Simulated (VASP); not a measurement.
# PtSe2 (1T sheet) in VASP: a series of runs, part 2 of 2

VASP 6.6.1. Earlier steps stand in the parts before.

## Step 4: Single point, PBE

This run uses another cell than the first one, of 58.56 Å³/atom, 0.492 times its volume.

INCAR reads:

```
SYSTEM = PtSe2
PREC = Accurate ; ENCUT = 400
EDIFF = 1E-6 ; ISMEAR = 0
SIGMA = 0.1 ; LREAL = .FALSE.
LASPH = .TRUE. ; NELM = 120
ALGO = Normal ; ISIF = 2
LWAVE = .FALSE. ; LCHARG = .TRUE.
LDIPOL = .TRUE. ; IDIPOL = 3
DIPOL = 0.5 0.5 0.500 ; GGA = PE
LELF = .TRUE. ; LVHAR = .TRUE.
LVACPOTAV = .TRUE. ; NBANDS = 18
GGA_COMPAT = .FALSE. ; NELMDL = -8
```

KPOINTS reads:

```
Automatic mesh
0
G
  6 6 1
  0 0 0
```

POSCAR reads:

```
PtSe2
1.0
    3.3569280000      0.0000000000      0.0000000000
   -1.6784640000      2.9071850000      0.0000000000
    0.0000000000      0.0000000000     18.0000000000
Pt Se
1 2
Direct
    0.3333333300      0.6666666700      0.5000000000
    0.6666666700      0.3333333300      0.5768172200
    0.0000000000      0.0000000000      0.4231827800
```

Potentials or basis: VASP PAW PBE potentials, release 64 (Pt, Se).

Command:

```
$ cat potpaw_PBE.64/Pt/POTCAR potpaw_PBE.64/Se/POTCAR > POTCAR
$ mpirun -np 1 vasp_std > vasp.out
```

OUTCAR:

```text
SYSTEM = PtSe2
   PREC = Accurate
   ENCUT = 400
   EDIFF = 1E-6
   ISMEAR = 0
   LREAL = .FALSE.
   LASPH = .TRUE.
   NELM = 120
   ISIF = 2
   GGA = PE
   NELMDL = -8

 ion  position               nearest neighbor table
   1  0.333  0.667  0.500-   3 2.38   2 2.38   3 2.38   2 2.38   2 2.38   3 2.38
   2  0.667  0.333  0.577-   1 2.38   1 2.38   1 2.38
   3  0.000  0.000  0.423-   1 2.38   1 2.38   1 2.38

  LATTYP: Found a hexagonal cell.
 ALAT       =     3.3569280000
 C/A-ratio  =     5.3620452986

  Lattice vectors:

 A1 = (   3.3569280000,   0.0000000000,   0.0000000000)
 A2 = (  -1.6784640000,   2.9071850000,   0.0000000000)
 A3 = (   0.0000000000,   0.0000000000,  18.0000000000)

Analysis of symmetry for initial positions (statically):
=====================================================================
 Subroutine PRICEL returns:
 Original cell was already a primitive cell.

 Routine SETGRP: Setting up the symmetry group for a
 hexagonal supercell.

 Subroutine GETGRP returns: Found 12 space group operations
 (whereof  6 operations were pure point group operations)
 out of a pool of 24 trial point group operations.

The static configuration has the point symmetry C_3v.
 The point group associated with its full space group is D_3d.

Analysis of symmetry for dynamics (positions and initial velocities):
=====================================================================
 Subroutine PRICEL returns:
 Original cell was already a primitive cell.

 Routine SETGRP: Setting up the symmetry group for a
 hexagonal supercell.

 Subroutine GETGRP returns: Found 12 space group operations
 (whereof  6 operations were pure point group operations)
 out of a pool of 24 trial point group operations.

The dynamic configuration has the point symmetry C_3v.
 The point group associated with its full space group is D_3d.

[... 104 lines left out ...]
  Fermi-wavevector in a.u.,A,eV,Ry     =   0.819068  1.547814  9.127774  0.670872
  Thomas-Fermi vector in A             =   1.929807
   LORBIT       =      0    0 simple, 1 ext, 2 COOP (PROOUT), +10 PAW based schemes
   GGA     = PE    functional components
   LHFCALC =     F    Hartree Fock is set to
   AEXX    =    0.0000 exact exchange contribution
   IVDW    =     0    specifies the selected vdW correction
   LEPSILON=     F    determine dielectric tensor
   LRPA    =     F    only Hartree local field effects (RPA)
 non-spin polarized calculation
 Gauss-broadening in eV      SIGMA  =   0.10
  energy-cutoff  :      400.00
  volume of cell :      175.67
 maximum number of plane-waves:      3263
 NGX is ok and might be reduce to    24
   NGX = 11   NGY = 11   NGZ = 59

 dipolmoment           0.000000      0.000000      0.000000 electrons x Angstroem

 number of electron      22.0000004 magnetization

 dipolmoment           0.000000      0.000000     -0.000000 electrons x Angstroem

 Free energy of the ion-electron system (eV)
  ---------------------------------------------------
  ext. energy  EPLUGINS =         0.00000000
  ---------------------------------------------------
  free energy    TOTEN  =       -13.04899310 eV

  energy without entropy =      -13.04899310  energy(sigma->0) =      -13.04899310

 E-fermi :  -0.6066     XC(G=0):  -4.1461

 val. band max:       -1.0763738496   @ k =   0.0000   0.0000   0.0000
 cond. band min:       0.1050401195   @ k =   0.1667   0.1667   0.0000
 fundamental gap:      1.1814139691
 Fermi energy:        -0.6066150866

 k-point     1 :       0.0000    0.0000    0.0000
  band No.  band energies     occupation
      1     -17.0678      2.00000
      2     -14.9598      2.00000
      3      -8.3399      2.00000
      4      -7.5525      2.00000
      5      -7.5525      2.00000
      6      -5.2987      2.00000
[... 124 lines left out ...]
      5      -7.8812      2.00000
      6      -5.8481      2.00000
[... 10 lines left out ...]
     17       7.4313      0.00000
     18       8.6750      0.00000

------------------------ aborting loop because EDIFF is reached ----------------------------------------

  FORCE on cell =-STRESS in cart. coord.  units (eV):
  Direction    XX          YY          ZZ          XY          YZ          ZX
  --------------------------------------------------------------------------------------
  -------------------------------------------------------------------------------------
  Total       13.5752036     13.5752043      7.3649081      0.0000000     -0.0000000     -0.0000000
  in kB      123.8139943    123.8140006     67.1723766      0.0000000     -0.0000000     -0.0000000
  external PRESSURE =     104.9334572 kB  Pullay stress =       0.0000000 kB

 VOLUME and BASIS-vectors are now :
 -----------------------------------------------------------------------------
  energy-cutoff  :      400.00
  volume of cell :      175.67
      direct lattice vectors                 reciprocal lattice vectors
     3.356928000  0.000000000  0.000000000     0.297891405  0.171987679  0.000000000
    -1.678464000  2.907185000  0.000000000     0.000000000  0.343975358  0.000000000
     0.000000000  0.000000000 18.000000000     0.000000000  0.000000000  0.055555556

 POSITION                                       TOTAL-FORCE (eV/Angst)
 -----------------------------------------------------------------------------------
     -0.00000      1.93812      9.00000        -0.000000     -0.000000      0.000000
      1.67846      0.96906     10.38271         0.000000     -0.000000      2.673609
      0.00000      0.00000      7.61729        -0.000000      0.000000     -2.673609
 -----------------------------------------------------------------------------------
    total drift:                               -0.000001      0.000001      0.000003

  FREE ENERGIE OF THE ION-ELECTRON SYSTEM (eV)
  ---------------------------------------------------
  free  energy   TOTEN  =       -13.0489930972 eV

  energy  without entropy=      -13.0489930972  energy(sigma->0) =      -13.04899310

 vacuum level on the upper side and lower side of the slab         3.862         3.862
```

OSZICAR:

```text
N       E                     dE             d eps       ncg     rms          rms(c)
DAV:   1     0.149170769343E+03    0.14917E+03   -0.73631E+03   252   0.768E+02
DAV:   2    -0.213818655559E+01   -0.15131E+03   -0.14454E+03   330   0.171E+02
DAV:   3    -0.136999810495E+02   -0.11562E+02   -0.11469E+02   310   0.564E+01
[... 20 lines left out ...]
DAV:  24    -0.130489858304E+02   -0.29124E-05   -0.21846E-07   250   0.266E-03    0.266E-03
DAV:  25    -0.130489894187E+02   -0.35883E-05   -0.40906E-07   246   0.379E-03    0.347E-03
DAV:  26    -0.130489907340E+02   -0.13153E-05   -0.41912E-08   272   0.154E-03    0.375E-03
DAV:  27    -0.130489926415E+02   -0.19075E-05   -0.38494E-07   234   0.336E-03    0.318E-03
DAV:  28    -0.130489930972E+02   -0.45573E-06   -0.21434E-08   220   0.862E-04
   1 F= -.13048993E+02 E0= -.13048993E+02  d E =-.821099E-12
```

stdout:

```text
POSCAR found type information on POSCAR PtSe
 POSCAR found :  2 types and       3 ions
 scaLAPACK will be used
 LDA part: xc-table for (Slater+PW92), standard interpolation
 POSCAR, INCAR and KPOINTS ok, starting setup
 FFT: planning ... GRIDC
 FFT: planning ... GRID_SOFT
 FFT: planning ... GRID
 WAVECAR not read
 entering main loop
 -----------------------------------------------------------------------------
|                                                                             |
|           W    W    AA    RRRRR   N    N  II  N    N   GGGG   !!!           |
|           W    W   A  A   R    R  NN   N  II  NN   N  G    G  !!!           |
|           W    W  A    A  R    R  N N  N  II  N N  N  G       !!!           |
|           W WW W  AAAAAA  RRRRR   N  N N  II  N  N N  G  GGG   !            |
|           WW  WW  A    A  R   R   N   NN  II  N   NN  G    G                |
|           W    W  A    A  R    R  N    N  II  N    N   GGGG   !!!           |
|                                                                             |
|     Did not find any points to average over, which means that no vacuum     |
|     field-free region was found. Please increase the size of  your cell     |
|     in the dimension of the dipole correction to obtain accurate            |
|     workfunction values.                                                    |
|                                                                             |
 -----------------------------------------------------------------------------
```

It took 37 s on 1 thread of AMD EPYC 9R45 (Zen 5), shared host; peak memory 0.21 GiB.

What came out:

| Property | Result |
| --- | --- |
| Free energy | -13.0490 eV |
| Largest force | 2.674 eV/Å |
| Band gap on the k mesh | 1.18 eV, indirect (least direct gap 1.50 eV) |

Forces on the atoms (eV/Å):
```
Pt   0.000  0.000  0.000
Se   0.000  0.000  2.674
Se   0.000  0.000 -2.674
```

Levels at points of the mesh, in eV from the valence-band top:
| k point | band 7 | band 8 | band 9 | band 10 | band 11 | band 12 | band 13 | band 14 | band 15 | band 16 |
| --- | --- | --- | --- | --- | --- | --- | --- | --- | --- | --- |
| (0.00, 0.00, 0.00) | -4.22 | -2.49 | -2.04 | 0.00 | 0.00 | 3.26 | 3.26 | 4.12 | 4.51 | 5.30 |
| (0.50, 0.00, 0.00) | -3.55 | -3.11 | -2.70 | -2.45 | -2.15 | 2.45 | 2.75 | 4.48 | 5.42 | 6.82 |

Caveat: spin-orbit coupling is left out, which moves the levels of the heavy elements.

## Step 5: The runs side by side

| cell | k mesh | cutoff (eV) | smearing | gap on the mesh (eV) | largest force (eV/Å) |
| --- | --- | --- | --- | --- | --- |
| a = 3.748, b = 3.748, c = 29.331 Å, angles 90.0, 90.0, 120.0°, 3 atoms | 12 × 12 × 1 | 520 | gaussian 0.02 eV | 1.39 | - |
| a = 3.750, b = 3.750, c = 29.331 Å, angles 90.0, 90.0, 120.0°, 3 atoms | 12 × 12 × 1 | 520 | gaussian 0.02 eV | 1.40 | 0.01 |
| a = 3.357, b = 3.357, c = 18.000 Å, angles 90.0, 90.0, 120.0°, 3 atoms | 6 × 6 × 1 | 400 | gaussian 0.1 eV | 1.18 | 2.67 |

Alike in all rows: task single point; level PBE; potentials or basis VASP PAW PBE potentials, release 64 (Pt, Se); no spin polarisation.

Caveats: spin-orbit coupling is left out, which moves the levels of the heavy elements.

Absolute energies hang on the potentials; compare differences alone.
